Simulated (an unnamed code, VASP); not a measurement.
## TiSe in VASP and in the unnamed code

```
Ti Se
1.0
     3.45936    0.00000    0.00000
    -1.72968    2.99589    0.00000
     0.00000    0.00000    6.76792
Ti Se
2 2
Direct
  0.00000 0.00000 0.00000
  0.00000 0.00000 0.50000
  0.33333 0.66667 0.25000
  0.66667 0.33333 0.75000
```

Alike in both runs: functional r2SCAN; k mesh 11 × 11 × 5; occupations fermi-dirac, width 0.1 eV; no spin polarisation.

The unnamed code relaxed the structure, and its values are those at the end. VASP's run is a single point on that final structure, the one shown.

|  | VASP | unnamed code |
| --- | --- | --- |
| version | VASP 6.6.1 | unnamed code |
| potentials or method | VASP PAW PBE potentials, release 64 (Ti_sv, Se) | PAW plane waves |
| plane-wave cutoff (eV) | 520 | 500 |
| valence electrons in the cell | 36 | 56 |

```csv
,VASP,unnamed code,unnamed code less VASP
pressure (GPa),-1.9,-2.3,-0.35
```

VASP's potentials were made for PBE, not for r2SCAN. VASP's potentials hold 36 valence electrons a cell and the unnamed code's 56, so a difference there can come from the potentials and not from the codes. The unnamed code's warnings: stress scf threshold loose.

Time and hardware:

|  | VASP | unnamed code |
| --- | --- | --- |
| wall time | not given | 18 s |
| run on | 1 core | 2 threads |
| processor | Intel Xeon 8259CL | Arm Neoverse V1 |
| launch command | `mpirun -np 1 vasp_std > vasp.out` | `dft run input.yaml --threads 2 --pin off --max-ram 5632MiB --backend cpu --events-out ev --progress --plain --runs-dir out` |

Each run was timed once on a shared host, so it is rough. The unnamed code's time covers its whole relaxation. The unnamed code was a development build. These times show the scale of the cost.
